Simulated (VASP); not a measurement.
# MgO in VASP: single point with PBE+D3(BJ)

Aim: the single point of MgO with PBE+D3(BJ).

Program: VASP 6.6.1. These are calculated values, not measurements. Logs are shortened: lines on timing, memory, paths and dates and some standing lists are left out, and cuts for length are marked.

## 1. The cell of the first run

The cell holds a slab with vacuum, 4 atoms: a = 3.295 Å, b = 3.295 Å, c = 17.500 Å, α = 90.00°, β = 90.00°, γ = 120.00°.

## 2. Single point, PBE+D3(BJ) (layers slid over each other)

Contents of INCAR:

```
PREC = Accurate
ENCUT = 520
EDIFF = 1E-6
ISMEAR = 0
SIGMA = 0.05
LREAL = F
LASPH = T
NELM = 120
ALGO = Normal
ISIF = 2
LWAVE = F
LCHARG = F
LDIPOL = T
IDIPOL = 3
DIPOL = 0.5 0.5 0.377
GGA = PE
IVDW = 12
NBANDS = 16
GGA_COMPAT = F
NELMDL = -8
```

Contents of KPOINTS:

```
regular mesh
0
Gamma
  9 9 1
```

Contents of POSCAR:

```
MgO
1.0
    3.2945171183      0.0000000000      0.0000000000
   -1.6472585592      2.8531355176      0.0000000000
    0.0000000000      0.0000000000     17.5000000000
Mg O
2 2
Direct
    0.3333333333      0.6666666667      0.2571428571
    0.3333333333      1.1666666667      0.4971428571
    0.6666666667      0.3333333333      0.2571428571
    0.6666666667      0.8333333333      0.4971428571
```

Potentials or basis: VASP PAW PBE potentials, release 64 (Mg, O).

Run with:

```sh
$ cat potpaw_PBE.64/Mg/POTCAR potpaw_PBE.64/O/POTCAR > POTCAR
$ mpirun -np 1 vasp_std > vasp.out
```

OUTCAR:

```text
PREC = Accurate
   ENCUT = 520
   EDIFF = 1E-6
   ISMEAR = 0
   LREAL = F
   LASPH = T
   NELM = 120
   ISIF = 2
   GGA = PE
   IVDW = 12
   NELMDL = -8
 IVDW          = 12

 ion  position               nearest neighbor table
   1  0.333  0.667  0.257-   3 1.90   3 1.90   3 1.90
   2  0.333  0.167  0.497-   4 1.90   4 1.90   4 1.90
   3  0.667  0.333  0.257-   1 1.90   1 1.90   1 1.90
   4  0.667  0.833  0.497-   2 1.90   2 1.90   2 1.90

  LATTYP: Found a hexagonal cell.
 ALAT       =     3.2945171183
 C/A-ratio  =     5.3118558416

  Lattice vectors:

 A1 = (   3.2945171183,   0.0000000000,   0.0000000000)
 A2 = (  -1.6472585592,   2.8531355176,   0.0000000000)
 A3 = (   0.0000000000,   0.0000000000,  17.5000000000)

Analysis of symmetry for initial positions (statically):
=====================================================================
 Subroutine PRICEL returns:
 Original cell was already a primitive cell.

 Routine SETGRP: Setting up the symmetry group for a
 hexagonal supercell.

 Subroutine GETGRP returns: Found  4 space group operations
 (whereof  2 operations were pure point group operations)
 out of a pool of 24 trial point group operations.

The static configuration has the point symmetry C_1h.
 The point group associated with its full space group is C_2v.

Analysis of symmetry for dynamics (positions and initial velocities):
=====================================================================
 Subroutine PRICEL returns:
 Original cell was already a primitive cell.

 Routine SETGRP: Setting up the symmetry group for a
 hexagonal supercell.

 Subroutine GETGRP returns: Found  4 space group operations
 (whereof  2 operations were pure point group operations)
 out of a pool of 24 trial point group operations.

The dynamic configuration has the point symmetry C_1h.
 The point group associated with its full space group is C_2v.

 Subroutine INISYM returns: Found  4 space group operations
 (whereof  2 operations are pure point group operations),
 and found     1 'primitive' translations

----------------------------------------------------------------------------------------

                                     Primitive cell

  volume of cell :     164.4948

  direct lattice vectors                    reciprocal lattice vectors
     3.294517118  0.000000000  0.000000000     0.303534620  0.175245794  0.000000000
    -1.647258559  2.853135518  0.000000000     0.000000000  0.350491589  0.000000000
     0.000000000  0.000000000 17.500000000     0.000000000  0.000000000  0.057142857

  length of vectors
     3.294517118  3.294517118 17.500000000     0.350491589  0.350491589  0.057142857

  position of ions in fractional coordinates (direct lattice)
     0.333333333  0.666666667  0.257142857
     0.333333333  0.166666667  0.497142857
     0.666666667  0.333333333  0.257142857
     0.666666667  0.833333333  0.497142857

  ion indices of the primitive-cell ions
   primitive index   ion index
                 1           1
                 2           2
                 3           3
                 4           4

----------------------------------------------------------------------------------------

 KPOINTS: regular mesh

Automatic generation of k-mesh.
 Grid dimensions read from file:
 generate k-points for:    9    9    1

 Generating k-lattice:

  Cartesian coordinates                     Fractional coordinates (reciprocal lattice)
     0.033726069  0.019471755  0.000000000     0.111111111 -0.000000000  0.000000000
     0.000000000  0.038943510  0.000000000     0.000000000  0.111111111  0.000000000
     0.000000000  0.000000000  0.057142857     0.000000000  0.000000000  1.000000000

  Length of vectors
     0.038943510  0.038943510  0.057142857

  Shift w.r.t. Gamma in fractional coordinates (k-lattice)
     0.000000000  0.000000000  0.000000000

 Subroutine IBZKPT returns following result:
 ===========================================

 Found     25 irreducible k-points:

 Following reciprocal coordinates:
            Coordinates               Weight
  0.000000  0.000000  0.000000      1.000000
  0.111111 -0.000000  0.000000      2.000000
  0.000000  0.111111  0.000000      4.000000
  0.222222 -0.000000  0.000000      2.000000
  0.000000  0.222222  0.000000      4.000000
  0.333333 -0.000000  0.000000      2.000000
[... 16 lines left out ...]
 -0.222222 -0.444444  0.000000      4.000000
  0.444444  0.333333  0.000000      4.000000
   k-points           NKPTS =     25   k-points in BZ     NKDIM =     25   number of bands    NBANDS=     16
   number of dos      NEDOS =    301   number of ions     NIONS =      4
   total plane-waves  NPLWV = 109760
   dimension x,y,z NGX =    28 NGY =   28 NGZ =  140
   dimension x,y,z NGXF=    56 NGYF=   56 NGZF=  280
   ions per type =               2   2
   NGX,Y,Z   is equivalent  to a cutoff of  14.13, 14.13, 13.30 a.u.
   NGXF,Y,Z  is equivalent  to a cutoff of  28.26, 28.26, 26.60 a.u.
 SYSTEM =  unknown system
   PREC   = accura    normal or accurate (medium, high low for compatibility)
   ISTART =      0    job   : 0-new  1-cont  2-samecut
   ICHARG =      2    charge: 1-file 2-atom 10-const
   ISPIN  =      1    spin polarized calculation?
   LNONCOLLINEAR =      F non collinear calculations
   LSORBIT =      F    spin-orbit coupling
   LASPH  =      T    aspherical Exc in radial PAW
   ENCUT  =  520.0 eV  38.22 Ry    6.18 a.u.   6.13  6.13 32.54*2*pi/ulx,y,z
   NELM   =    120;   NELMIN=  2; NELMDL= -8     # of ELM steps
   EDIFF  = 0.1E-05   stopping-criterion for ELM
   LREAL  =      F    real-space projection
[... 7 lines left out ...]
   TEBEG  =    0.0;   TEEND  =   0.0 temperature during run
   PSTRESS=    0.0 pullay stress
   NELECT =      16.0000    total number of electrons
   NUPDOWN=      -1.0000    fix difference up-down
   EMIN   =  10.00;   EMAX   =-10.00  energy-range for DOS
   EFERMI =   0.00;   METHOD = LEGACY
   ISMEAR =     0;   SIGMA  =   0.05  broadening in eV -4-tet -1-fermi 0-gaus
   EFERMI_NEDOS =   21; number of points for ismear=-14 and -15
   IALGO  =     38    algorithm
   IMIX   =      4    mixing-type and parameters
     AMIX     =   0.40;   BMIX     =  1.00
     AMIX_MAG =   1.60;   BMIX_MAG =  1.00
  volume/ion in A,a.u.               =      41.12       277.52
  Fermi-wavevector in a.u.,A,eV,Ry     =   0.752889  1.422753  7.712344  0.566841
  Thomas-Fermi vector in A             =   1.850203
   LORBIT       =      0    0 simple, 1 ext, 2 COOP (PROOUT), +10 PAW based schemes
   GGA     = PE    functional components
   LHFCALC =     F    Hartree Fock is set to
   AEXX    =    0.0000 exact exchange contribution
   IVDW    =    12    specifies the selected vdW correction
   LEPSILON=     F    determine dielectric tensor
   LRPA    =     F    only Hartree local field effects (RPA)
 non-spin polarized calculation
 Gauss-broadening in eV      SIGMA  =   0.05
  energy-cutoff  :      520.00
  volume of cell :      164.49
 maximum number of plane-waves:      4470
 NGX is ok and might be reduce to    28
   NGX = 13   NGY = 13   NGZ = 65

 dipolmoment           0.000000      0.000000     -0.000005 electrons x Angstroem

 number of electron      15.9999996 magnetization

 dipolmoment           0.000000      0.000000      0.000000 electrons x Angstroem

 Free energy of the ion-electron system (eV)
  ---------------------------------------------------
  ext. energy  EPLUGINS =         0.00000000
  ---------------------------------------------------
  free energy    TOTEN  =       -21.98387529 eV

  energy without entropy =      -21.98387529  energy(sigma->0) =      -21.98387529

 E-fermi :  -3.4045     XC(G=0):  -3.8450

 val. band max:       -3.6412576587   @ k =   0.3333   0.3333   0.0000
 cond. band min:      -0.6471514390   @ k =   0.0000   0.0000   0.0000
 fundamental gap:      2.9941062197
 Fermi energy:        -3.4045432166

 k-point     1 :       0.0000    0.0000    0.0000
  band No.  band energies     occupation
      1     -19.0173      2.00000
      2     -19.0050      2.00000
      3      -4.8432      2.00000
      4      -4.4166      2.00000
      5      -3.9919      2.00000
      6      -3.9919      2.00000
[... 8 lines left out ...]
     15       4.9083      0.00000
     16       7.6475      0.00000

 k-point     2 :       0.1111   -0.0000    0.0000
  band No.  band energies     occupation
      1     -18.9709      2.00000
      2     -18.9592      2.00000
      3      -4.7480      2.00000
      4      -4.3716      2.00000
      5      -4.3240      2.00000
      6      -4.2645      2.00000
[... 8 lines left out ...]
     15       5.1262      0.00000
     16       7.8458      0.00000

 k-point     3 :       0.0000    0.1111    0.0000
  band No.  band energies     occupation
      1     -18.9708      2.00000
      2     -18.9593      2.00000
      3      -4.7478      2.00000
      4      -4.3765      2.00000
      5      -4.3155      2.00000
      6      -4.2643      2.00000
[... 8 lines left out ...]
     15       5.1279      0.00000
     16       7.8526      0.00000

 k-point     4 :       0.2222   -0.0000    0.0000
  band No.  band energies     occupation
      1     -18.8509      2.00000
      2     -18.8409      2.00000
      3      -5.0159      2.00000
      4      -4.9523      2.00000
      5      -4.4632      2.00000
      6      -4.1274      2.00000
[... 8 lines left out ...]
     15       5.7272      0.00000
     16       7.9085      0.00000
[... 324 lines left out ...]
 k-point    22 :       0.3333    0.2222    0.0000
  band No.  band energies     occupation
      1     -18.5754      2.00000
      2     -18.5705      2.00000
      3      -5.6803      2.00000
      4      -5.6227      2.00000
      5      -4.8042      2.00000
      6      -4.7942      2.00000
[... 8 lines left out ...]
     15       6.4712      0.00000
     16       6.6068      0.00000

 k-point    23 :      -0.2222   -0.4444    0.0000
  band No.  band energies     occupation
      1     -18.5733      2.00000
      2     -18.5727      2.00000
      3      -5.6568      2.00000
      4      -5.6402      2.00000
      5      -4.8151      2.00000
      6      -4.7879      2.00000
[... 8 lines left out ...]
     15       6.3790      0.00000
     16       6.5393      0.00000

 k-point    24 :       0.4444    0.3333    0.0000
  band No.  band energies     occupation
      1     -18.5744      2.00000
      2     -18.5715      2.00000
      3      -5.6597      2.00000
      4      -5.6404      2.00000
      5      -4.8064      2.00000
      6      -4.7939      2.00000
[... 8 lines left out ...]
     15       6.3320      0.00000
     16       6.8024      0.00000

 [... further k-points ...]

------------------------ aborting loop because EDIFF is reached ----------------------------------------

 vacuum level on the upper side and lower side of the slab       (xc-potential included)        -0.020        -0.021

 Edisp (eV)   -0.41650

 E8    (eV) :    -0.1677

  FORCE on cell =-STRESS in cart. coord.  units (eV):
  Direction    XX          YY          ZZ          XY          YZ          ZX
  --------------------------------------------------------------------------------------
  -------------------------------------------------------------------------------------
  Total      -0.15347    -0.08571    -0.47393    -0.05868     0.00000     0.00000
  in kB      -1.49476    -0.83480    -4.61604    -0.57154     0.00000     0.00000
  external pressure =       -2.32 kB  Pullay stress =        0.00 kB

 VOLUME and BASIS-vectors are now :
 -----------------------------------------------------------------------------
  energy-cutoff  :      520.00
  volume of cell :      164.49
      direct lattice vectors                 reciprocal lattice vectors
     3.294517118  0.000000000  0.000000000     0.303534620  0.175245794  0.000000000
    -1.647258559  2.853135518  0.000000000     0.000000000  0.350491589  0.000000000
     0.000000000  0.000000000 17.500000000     0.000000000  0.000000000  0.057142857

 POSITION                                       TOTAL-FORCE (eV/Angst)
 -----------------------------------------------------------------------------------
     -0.00000      1.90209      4.50000         0.009161      0.005289      0.096657
      0.82363      0.47552      8.70000         0.009161      0.005289     -0.096657
      1.64726      0.95105      4.50000        -0.009161     -0.005289      0.004231
      0.82363      2.37761      8.70000        -0.009161     -0.005289     -0.004231
 -----------------------------------------------------------------------------------
    total drift:                                0.000025      0.000015     -0.000032

  FREE ENERGIE OF THE ION-ELECTRON SYSTEM (eV)
  ---------------------------------------------------
  free  energy   TOTEN  =       -22.4003713548 eV

  energy  without entropy=      -22.4003713548  energy(sigma->0) =      -22.40037135

 vacuum level on the upper side and lower side of the slab         1.857         1.857
```

It took 69 s on 1 thread of Intel Xeon 8481C, shared host; peak memory 0.34 GiB.

What came out:

| Property | Result |
| --- | --- |
| Free energy | -22.4004 eV |
| Largest force | 0.097 eV/Å |
| Band gap on the k mesh | 2.99 eV (least direct gap 3.34 eV) |
| Dispersion energy per atom | -0.104 eV |

Forces on the atoms (eV/Å):
```
Mg   0.009  0.005  0.097
Mg   0.009  0.005 -0.097
O   -0.009 -0.005  0.004
O   -0.009 -0.005 -0.004
```

Levels at points of the mesh, in eV from the valence-band top:
| k point | band 4 | band 5 | band 6 | band 7 | band 8 | band 9 | band 10 | band 11 | band 12 | band 13 |
| --- | --- | --- | --- | --- | --- | --- | --- | --- | --- | --- |
| (0.00, 0.00, 0.00) | -0.78 | -0.35 | -0.35 | -0.35 | -0.34 | 2.99 | 4.03 | 5.11 | 6.29 | 6.31 |

Caveat: the cell differs from its parent crystal (layers slid over each other).
